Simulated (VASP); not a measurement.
SiO:

```xyz
2
Lattice="2.8070 0.0000 0.0000 0.0000 2.8070 0.0000 0.0000 0.0000 2.8070" Properties=species:S:1:pos:R:3 pbc="T T T"
Si    0.0000    0.0000    0.0000
O     1.4035    1.4035    1.4035
```

Program: VASP 6.6.1. Alike in all runs: task single point; potentials or basis VASP PAW PBE potentials, release 64 (Si, O); no spin polarisation; cell as given; k mesh 5 × 5 × 5; cutoff (eV) 520; smearing fermi-dirac 0.05 eV.

Task: Order these runs on this cell by their band gap on the k mesh, lowest first.
A. level PBE-based screened hybrid with 50 % exact exchange; grid for exact exchange (PRECFOCK) Normal; share of exact exchange 0.5; screening parameter 0.20787 1/Å
B. level PBE-based screened hybrid with 15 % exact exchange; grid for exact exchange (PRECFOCK) Normal; share of exact exchange 0.15; screening parameter 0.20787 1/Å
C. level PBE-based screened hybrid with 25 % exact exchange; grid for exact exchange (PRECFOCK) Normal; share of exact exchange 0.25; screening parameter 0.20787 1/Å
D. level PBE
E. level PBE-based screened hybrid with 35 % exact exchange; grid for exact exchange (PRECFOCK) Normal; share of exact exchange 0.35; screening parameter 0.20787 1/Å

Result: D (0.28 eV), B (0.67 eV), C (0.97 eV), E (1.28 eV), A (1.79 eV).

Caveats: all runs use coarse meshes; an odd mesh through Γ misses points on the zone boundary, where band edges can lie.

Run times: 5 timed runs behind this (inputs of 2 atoms) took 2.3 to 81 s of wall time each (median 60 s), on one MPI rank of Intel Xeon 8481C. For example: PBE single point, 2.3 s. Launch command: `mpirun -np 1 vasp_std > vasp.out`. The hosts were shared, so the times are rough.
